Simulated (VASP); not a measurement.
# P3C (Cmmm) in VASP: notebook

Runs on P3C. Level: PBE. Tasks: single point.

Program: VASP 6.6.1. These are calculated values, not measurements. Logs are shortened: lines on timing, memory, paths and dates and some standing lists are left out, and cuts for length are marked.

## (1) The cell of the first run

It takes space group Cmmm (No. 65, orthorhombic). The conventional cell has a = 3.346 Å, b = 4.648 Å, c = 9.184 Å, α = 90.00°, β = 90.00°, γ = 90.00°. Within 3.7 Å of P (site symmetry mm2) lie 10 P at 2.78 to 3.35 Å and 4 C at 2.90 to 3.32 Å. P (site symmetry mmm) has 14 P at 2.78 to 3.35 Å within 3.7 Å. Within 3.8 Å of C (site symmetry mmm) lie 6 C at 2.86 to 3.35 Å and 8 P at 2.90 to 3.32 Å.

The cell was generated, and may not be a known phase.

## (2) Single point, PBE, collinear spin

The input, INCAR:

```
SYSTEM = P3C
  ALGO = Normal
  EDIFF = 1E-6
  ENCUT = 600
  GGA = PE
  GGA_COMPAT = .False.
  ISIF = 2
  ISMEAR = 0
  ISPIN = 2
  LASPH = .True.
  LCHARG = .True.
  LELF = .True.
  LORBIT = 11
  LREAL = .False.
  LVHAR = .True.
  LWAVE = .False.
  MAGMOM = 0 0 0 1
  NBANDS = 22
  NELM = 200
  PREC = Accurate
  SIGMA = 0.1
```

The input, KPOINTS:

```
k-points
0
Gamma
  6 6 2
  0 0 0
```

The input, POSCAR:

```
P3C
1.0
    1.6732344900     -2.3241164700      0.0000000000
    1.6732344900      2.3241164700      0.0000000000
    0.0000000000      0.0000000000      9.1840378700
P C
3 1
Direct
    0.5000000000      0.5000000000      0.7422130100
    0.0000000000      0.0000000000      0.5000000000
    0.5000000000      0.5000000000      0.2577869900
    0.0000000000      0.0000000000      0.0000000000
```

Potentials or basis: VASP PAW PBE potentials, release 64 (P, C).

Started as:

```sh
> cat potpaw_PBE.64/P/POTCAR potpaw_PBE.64/C/POTCAR > POTCAR
> mpirun -np 1 vasp_std > vasp.out
```

OUTCAR:

```text
SYSTEM = P3C
   EDIFF = 1E-6
   ENCUT = 600
   GGA = PE
   ISIF = 2
   ISMEAR = 0
   ISPIN = 2
   LASPH = .True.
   LORBIT = 11
   LREAL = .False.
   NELM = 200
   PREC = Accurate

 ion  position               nearest neighbor table
   1  0.500  0.500  0.742-   2 2.78   2 2.78
   2  0.000  0.000  0.500-   1 2.78   3 2.78   1 2.78   3 2.78
   3  0.500  0.500  0.258-   2 2.78   2 2.78
   4  0.000  0.000  0.000-

  LATTYP: Found a base centered orthorhombic cell.
 ALAT       =     3.3464689800
 B/A-ratio  =     1.3889962727
 C/A-ratio  =     2.7443965340

  Lattice vectors:

 A1 = (   1.6732344900,  -2.3241164700,   0.0000000000)
 A2 = (   1.6732344900,   2.3241164700,   0.0000000000)
 A3 = (   0.0000000000,   0.0000000000,   9.1840378700)

Analysis of symmetry for initial positions (statically):
=====================================================================
 Subroutine PRICEL returns:
 Original cell was already a primitive cell.

 Routine SETGRP: Setting up the symmetry group for a
 base centered orthorhombic supercell.

 Subroutine GETGRP returns: Found  8 space group operations
 (whereof  8 operations were pure point group operations)
 out of a pool of  8 trial point group operations.

The static configuration has the point symmetry D_2h.

Analysis of symmetry for dynamics (positions and initial velocities):
=====================================================================
 Subroutine PRICEL returns:
 Original cell was already a primitive cell.

 Routine SETGRP: Setting up the symmetry group for a
 base centered orthorhombic supercell.

 Subroutine GETGRP returns: Found  8 space group operations
 (whereof  8 operations were pure point group operations)
 out of a pool of  8 trial point group operations.

The dynamic configuration has the point symmetry D_2h.

Analysis of structural, dynamic, and magnetic symmetry:
=====================================================================
 Subroutine PRICEL returns:
 Original cell was already a primitive cell.

 Routine SETGRP: Setting up the symmetry group for a
 base centered orthorhombic supercell.

 Subroutine GETGRP returns: Found  8 space group operations
 (whereof  8 operations were pure point group operations)
 out of a pool of  8 trial point group operations.

The overall configuration has the point symmetry D_2h.

 Subroutine INISYM returns: Found  8 space group operations
 (whereof  8 operations are pure point group operations),
 and found     1 'primitive' translations

----------------------------------------------------------------------------------------

                                     Primitive cell

  volume of cell :      71.4296

  direct lattice vectors                    reciprocal lattice vectors
     1.673234490 -2.324116470  0.000000000     0.298822432 -0.215135518  0.000000000
     1.673234490  2.324116470  0.000000000     0.298822432  0.215135518  0.000000000
     0.000000000  0.000000000  9.184037870     0.000000000  0.000000000  0.108884568

  length of vectors
     2.863779151  2.863779151  9.184037870     0.368209366  0.368209366  0.108884568

  position of ions in fractional coordinates (direct lattice)
     0.500000000  0.500000000  0.742213010
     0.000000000  0.000000000  0.500000000
     0.500000000  0.500000000  0.257786990
     0.000000000  0.000000000  0.000000000

  ion indices of the primitive-cell ions
   primitive index   ion index
                 1           1
                 2           2
                 3           3
                 4           4

----------------------------------------------------------------------------------------

 KPOINTS: k-points

Automatic generation of k-mesh.
 Grid dimensions read from file:
 generate k-points for:    6    6    2

 Generating k-lattice:

  Cartesian coordinates                     Fractional coordinates (reciprocal lattice)
     0.049803739 -0.035855920  0.000000000     0.166666667  0.000000000  0.000000000
     0.049803739  0.035855920  0.000000000     0.000000000  0.166666667  0.000000000
     0.000000000  0.000000000  0.054442284     0.000000000  0.000000000  0.500000000

  Length of vectors
     0.061368228  0.061368228  0.054442284

  Shift w.r.t. Gamma in fractional coordinates (k-lattice)
     0.000000000  0.000000000  0.000000000

 Subroutine IBZKPT returns following result:
 ===========================================

 Found     26 irreducible k-points:

 Following reciprocal coordinates:
            Coordinates               Weight
  0.000000  0.000000  0.000000      1.000000
  0.166667  0.000000  0.000000      4.000000
  0.333333  0.000000  0.000000      4.000000
  0.500000  0.000000  0.000000      2.000000
  0.166667  0.166667  0.000000      2.000000
  0.333333  0.166667  0.000000      4.000000
[... 16 lines left out ...]
  0.333333  0.333333  0.500000      2.000000
  0.500000  0.333333  0.500000      4.000000
 [... further k-points ...]
   k-points           NKPTS =     26   k-points in BZ     NKDIM =     26   number of bands    NBANDS=     22
   number of dos      NEDOS =    301   number of ions     NIONS =      4
   total plane-waves  NPLWV =  46080
   dimension x,y,z NGX =    24 NGY =   24 NGZ =   80
   dimension x,y,z NGXF=    48 NGYF=   48 NGZF=  160
   ions per type =               3   1
   NGX,Y,Z   is equivalent  to a cutoff of  13.93, 13.93, 14.48 a.u.
   NGXF,Y,Z  is equivalent  to a cutoff of  27.86, 27.86, 28.96 a.u.
 SYSTEM =  P3C
   PREC   = accura    normal or accurate (medium, high low for compatibility)
   ISTART =      0    job   : 0-new  1-cont  2-samecut
   ICHARG =      2    charge: 1-file 2-atom 10-const
   ISPIN  =      2    spin polarized calculation?
   LNONCOLLINEAR =      F non collinear calculations
   LSORBIT =      F    spin-orbit coupling
   LASPH  =      T    aspherical Exc in radial PAW
   ENCUT  =  600.0 eV  44.10 Ry    6.64 a.u.   5.72  5.72 18.34*2*pi/ulx,y,z
   NELM   =    200;   NELMIN=  2; NELMDL= -5     # of ELM steps
   EDIFF  = 0.1E-05   stopping-criterion for ELM
   LREAL  =      F    real-space projection
   EDIFFG = 0.1E-04   stopping-criterion for IOM
   NSW    =      0    number of steps for IOM
   IBRION =     -1    ionic relax: 0-MD 1-quasi-New 2-CG
   NFREE  =      0    steps in history (QN), initial steepest desc. (CG)
   ISIF   =      2    stress and relaxation
   ISYM   =      2    0-nonsym 1-usesym 2-fastsym
   POTIM  = 0.5000    time-step for ionic-motion
   TEBEG  =    0.0;   TEEND  =   0.0 temperature during run
   PSTRESS=    0.0 pullay stress
   NELECT =      19.0000    total number of electrons
   NUPDOWN=      -1.0000    fix difference up-down
   EMIN   =  10.00;   EMAX   =-10.00  energy-range for DOS
   EFERMI =   0.00;   METHOD = LEGACY
   ISMEAR =     0;   SIGMA  =   0.10  broadening in eV -4-tet -1-fermi 0-gaus
   EFERMI_NEDOS =   21; number of points for ismear=-14 and -15
   IALGO  =     38    algorithm
   IMIX   =      4    mixing-type and parameters
     AMIX     =   0.40;   BMIX     =  1.00
     AMIX_MAG =   1.60;   BMIX_MAG =  1.00
  volume/ion in A,a.u.               =      17.86       120.51
  Fermi-wavevector in a.u.,A,eV,Ry     =   1.052850  1.989598 15.081970  1.108494
  Thomas-Fermi vector in A             =   2.187949
   LORBIT       =     11    0 simple, 1 ext, 2 COOP (PROOUT), +10 PAW based schemes
   GGA     = PE    functional components
   LHFCALC =     F    Hartree Fock is set to
   AEXX    =    0.0000 exact exchange contribution
   IVDW    =     0    specifies the selected vdW correction
   LEPSILON=     F    determine dielectric tensor
   LRPA    =     F    only Hartree local field effects (RPA)
 spin polarized calculation
 Gauss-broadening in eV      SIGMA  =   0.10
  energy-cutoff  :      600.00
  volume of cell :       71.43
 maximum number of plane-waves:      2415
   NGX = 11   NGY = 11   NGZ = 37

 number of electron      19.0000002 magnetization       0.0010689

 Free energy of the ion-electron system (eV)
  ---------------------------------------------------
  ext. energy  EPLUGINS =         0.00000000
  ---------------------------------------------------
  free energy    TOTEN  =       -16.66379853 eV

  energy without entropy =      -16.64965416  energy(sigma->0) =      -16.65672635

 E-fermi :   4.9241     XC(G=0): -10.1369

 val. band max:        4.9238222230   @ k =  -0.3333   0.3333   0.5000
 cond. band min:       4.9811876216   @ k =   0.5000   0.1667   0.0000
 fundamental gap:      0.0573653986
 Fermi energy:         4.9240779243

 spin component 1

 k-point     1 :       0.0000    0.0000    0.0000
  band No.  band energies     occupation
      1      -8.8966      1.00000
      2      -7.3020      1.00000
      3      -6.0756      1.00000
      4      -3.6083      1.00000
      5      -0.1200      1.00000
      6       5.0500      0.03742
[... 13 lines left out ...]
     20      14.4655      0.00000
     21      15.8190      0.00000

 k-point     2 :       0.1667    0.0000    0.0000
  band No.  band energies     occupation
      1      -8.3939      1.00000
      2      -6.8198      1.00000
      3      -5.6491      1.00000
      4      -3.3121      1.00000
      5       0.3545      1.00000
      6       4.1115      1.00000
[... 13 lines left out ...]
     20      15.7840      0.00000
     21      15.8793      0.00000
[... 487 lines left out ...]
      5       0.6050      1.00000
      6       1.3603      1.00000
[... 13 lines left out ...]
     20      15.6422      0.00000
     21      15.6733      0.00000

 k-point    24 :       0.5000    0.3333    0.5000
  band No.  band energies     occupation
      1      -4.6122      1.00000
      2      -3.7157      1.00000
      3      -2.2606      1.00000
      4      -2.0873      1.00000
      5       0.6174      1.00000
      6       1.3268      1.00000
[... 13 lines left out ...]
     20      13.8831      0.00000
     21      14.5950      0.00000

 [... further k-points ...]

 spin component 2

 k-point     1 :       0.0000    0.0000    0.0000
  band No.  band energies     occupation
      1      -8.8963      1.00000
      2      -7.3019      1.00000
      3      -6.0752      1.00000
      4      -3.6079      1.00000
      5      -0.1198      1.00000
      6       5.0502      0.03724
[... 13 lines left out ...]
     20      14.4656      0.00000
     21      15.8192      0.00000

 k-point     2 :       0.1667    0.0000    0.0000
  band No.  band energies     occupation
      1      -8.3936      1.00000
      2      -6.8197      1.00000
      3      -5.6487      1.00000
      4      -3.3117      1.00000
      5       0.3547      1.00000
      6       4.1118      1.00000
[... 13 lines left out ...]
     20      15.7842      0.00000
     21      15.8795      0.00000
[... 487 lines left out ...]
      5       0.6053      1.00000
      6       1.3605      1.00000
[... 13 lines left out ...]
     20      15.6424      0.00000
     21      15.6735      0.00000

 k-point    24 :       0.5000    0.3333    0.5000
  band No.  band energies     occupation
      1      -4.6120      1.00000
      2      -3.7155      1.00000
      3      -2.2601      1.00000
      4      -2.0871      1.00000
      5       0.6177      1.00000
      6       1.3271      1.00000
[... 13 lines left out ...]
     20      13.8833      0.00000
     21      14.5953      0.00000

 [... further k-points ...]

 [bands above 21 left out]

------------------------ aborting loop because EDIFF is reached ----------------------------------------

  FORCE on cell =-STRESS in cart. coord.  units (eV):
  Direction    XX          YY          ZZ          XY          YZ          ZX
  --------------------------------------------------------------------------------------
  -------------------------------------------------------------------------------------
  Total       -7.8313921     -6.2199811     -8.8698267      0.0000000      0.0000000      0.0000000
  in kB     -175.6593179   -139.5151245   -198.9515641      0.0000000      0.0000000      0.0000000
  external PRESSURE =    -171.3753355 kB  Pullay stress =       0.0000000 kB

 VOLUME and BASIS-vectors are now :
 -----------------------------------------------------------------------------
  energy-cutoff  :      600.00
  volume of cell :       71.43
      direct lattice vectors                 reciprocal lattice vectors
     1.673234490 -2.324116470  0.000000000     0.298822432 -0.215135518  0.000000000
     1.673234490  2.324116470  0.000000000     0.298822432  0.215135518  0.000000000
     0.000000000  0.000000000  9.184037870     0.000000000  0.000000000  0.108884568

 POSITION                                       TOTAL-FORCE (eV/Angst)
 -----------------------------------------------------------------------------------
      1.67323      0.00000      6.81651         0.000000      0.000000      0.211785
      0.00000      0.00000      4.59202         0.000000      0.000000     -0.000000
      1.67323      0.00000      2.36753        -0.000000      0.000000     -0.211785
      0.00000      0.00000      0.00000         0.000000      0.000000     -0.000000
 -----------------------------------------------------------------------------------
    total drift:                                0.000000     -0.000000     -0.000000

  FREE ENERGIE OF THE ION-ELECTRON SYSTEM (eV)
  ---------------------------------------------------
  free  energy   TOTEN  =       -16.6637985325 eV

  energy  without entropy=      -16.6496541625  energy(sigma->0) =      -16.65672635

 total charge

# of ion       s       p       d       tot
------------------------------------------
    1        1.173   1.084   0.000   2.257
    2        1.162   1.117   0.000   2.280
    3        1.173   1.084   0.000   2.257
    4        1.063   0.884   0.000   1.947
--------------------------------------------------
tot          4.571   4.170   0.000   8.742

 magnetization (x)

# of ion       s       p       d       tot
------------------------------------------
    1        0.000   0.000   0.000   0.000
    2        0.000   0.000   0.000   0.000
    3        0.000   0.000   0.000   0.000
    4        0.000   0.000   0.000   0.000
--------------------------------------------------
tot          0.000   0.000   0.000   0.000
```

Wall time 92 s (1 thread of Intel Xeon (Emerald Rapids), shared host); peak memory 0.26 GiB.

What came out:

* Free energy: -16.6638 eV
* Pressure: -17.1 GPa
* Largest force: 0.212 eV/Å
* Net moment: 0.00 μB per cell
* Valence electrons inside the program's atomic spheres: P 2.26, 2.28 (each value once); C 1.95

Forces in eV/Å, atoms in the order of the input:
```
P    0.000  0.000  0.212
P    0.000  0.000  0.000
P    0.000  0.000 -0.212
C    0.000  0.000  0.000
```

Levels at points of the mesh, in eV from the Fermi level:
Spin up:
```tsv
k point	band 7	band 8	band 9	band 10	band 11	band 12	band 13	band 14
(0.00, 0.00, 0.00)	0.31	1.62	2.33	2.80	3.23	4.17	4.77	4.89
(0.50, 0.00, 0.00)	-3.32	-1.95	-0.90	-0.87	1.85	1.98	2.47	3.27
(0.50, 0.50, 0.00)	-2.96	-2.00	-1.30	-0.91	-0.53	0.00	0.77	0.92
(0.00, 0.00, 0.50)	1.85	1.92	2.73	2.80	3.59	3.96	4.16	4.79
(0.50, 0.00, 0.50)	-4.12	-2.98	0.65	0.73	0.73	1.41	2.37	3.39
(0.50, 0.50, 0.50)	-2.35	-1.93	-1.47	-0.95	-0.78	-0.37	0.86	1.28
```
Spin down:
| k point | band 7 | band 8 | band 9 | band 10 | band 11 | band 12 | band 13 | band 14 |
| --- | --- | --- | --- | --- | --- | --- | --- | --- |
| (0.00, 0.00, 0.00) | 0.31 | 1.62 | 2.33 | 2.80 | 3.23 | 4.17 | 4.77 | 4.89 |
| (0.50, 0.00, 0.00) | -3.32 | -1.95 | -0.90 | -0.87 | 1.86 | 1.98 | 2.47 | 3.27 |
| (0.50, 0.50, 0.00) | -2.96 | -2.00 | -1.30 | -0.91 | -0.53 | 0.00 | 0.77 | 0.92 |
| (0.00, 0.00, 0.50) | 1.85 | 1.92 | 2.73 | 2.80 | 3.59 | 3.96 | 4.16 | 4.79 |
| (0.50, 0.00, 0.50) | -4.12 | -2.98 | 0.65 | 0.73 | 0.74 | 1.41 | 2.37 | 3.39 |
| (0.50, 0.50, 0.50) | -2.35 | -1.93 | -1.47 | -0.95 | -0.78 | -0.37 | 0.86 | 1.28 |

Caveat: the k points lie up to 0.39 Å⁻¹ apart.

(Part 1 of 2 ends here.)
